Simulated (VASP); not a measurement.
Crystal: SiB4.

```xyz
5
Lattice="-2.4563 2.4563 2.4563 2.4563 -2.4563 2.4563 2.4563 2.4563 -2.4563" Properties=species:S:1:pos:R:3 pbc="T T T"
Si    0.0000    0.0000    0.0000
B     0.8450    0.8450    0.8450
B    -1.6114    1.6114    1.6114
B     1.6114    1.6114   -1.6114
B     1.6114   -1.6114    1.6114
```

The cell was generated, and may not be a known phase.

| Item | Value |
| --- | --- |
| Program | VASP 6.6.1 |
| Task | relaxation of cell and atoms |
| Functional | PBE |
| Potentials or basis | VASP PAW PBE potentials, release 64 (Si, B) |
| Cutoff | 500 eV |
| k mesh | 6 × 6 × 6 |
| Occupations | gaussian, width 0.1 eV |
| Spin | no spin polarisation |

At the start: pressure 99.3 GPa; volume 11.86 Å³/atom.

Problem. How do energy, volume and symmetry change on relaxing?

Solution. Over 19 steps the energy falls by 4402.8 meV/atom and the volume is 9.36 Å³/atom (-21.1 %); space group I-43m (No. 217, to 0.1 Å) before, Im-3m (No. 229, to 0.1 Å).

The path:
| step | energy change (eV) | largest force (eV/Å) | pressure (GPa) | volume (Å³) |
| --- | --- | --- | --- | --- |
| 1 | 0.0000 | 23.4868 | 99.34 | 59.28 |
| 2 | -11.3120 | 0.8016 | -9.49 | 147.37 |
| 3 | -11.4378 | 0.8389 | -10.27 | 143.08 |
| 4 | -11.5746 | 0.8719 | -11.02 | 138.83 |
| 5 | -15.0822 | 0.0227 | -22.89 | 93.49 |
| 6 | -17.6923 | 0.9313 | -21.65 | 75.09 |
| 7 | -17.3432 | 3.8982 | -5.63 | 66.88 |
| 8 | -17.8416 | 1.5276 | -18.74 | 72.54 |
| 9 | -17.8477 | 1.8442 | -17.05 | 71.50 |
| 10 | -19.8443 | 2.4865 | -16.90 | 59.93 |
| 11 | -20.5282 | 1.4427 | 58.38 | 37.44 |
| 12 | -21.2997 | 2.8363 | -5.14 | 49.91 |
| 13 | -21.7178 | 1.7068 | 15.94 | 43.38 |
| 14 | -20.7238 | 4.7826 | 23.90 | 43.28 |
| 15 | -21.8662 | 0.0012 | 14.94 | 43.35 |
| 16 | -21.9830 | 0.1197 | -5.59 | 48.38 |
| 17 | -22.0134 | 0.0905 | 0.07 | 46.70 |
| 18 | -22.0133 | 0.0919 | -0.19 | 46.77 |
| 19 | -22.0138 | 0.0291 | -0.26 | 46.79 |

Final structure:
```cif
data_structure
_symmetry_space_group_name_H-M 'P 1'
_symmetry_Int_Tables_number 1
_cell_length_a 3.9318
_cell_length_b 3.9318
_cell_length_c 3.9318
_cell_angle_alpha 109.471
_cell_angle_beta 109.471
_cell_angle_gamma 109.471
_cell_volume 46.79
loop_
_atom_site_label
_atom_site_type_symbol
_atom_site_fract_x
_atom_site_fract_y
_atom_site_fract_z
_atom_site_occupancy
Si1 Si 0.00000 0.00000 0.00000 1
B1 B 0.50024 0.50024 0.50024 1
B2 B 0.49976 0.00000 0.00000 1
B3 B 0.00000 0.00000 0.49976 1
B4 B 0.00000 0.49976 0.00000 1
```

Caveat: the volume moved by over 15 % at a fixed basis, so the end points are rough.

The PBE cell relaxation behind this (5 atoms in its input) took 4.3 min (wall time) on one MPI rank of Intel Xeon 8481C. Command: `mpirun -np 1 vasp_std > vasp.out`. The host was shared with other jobs.
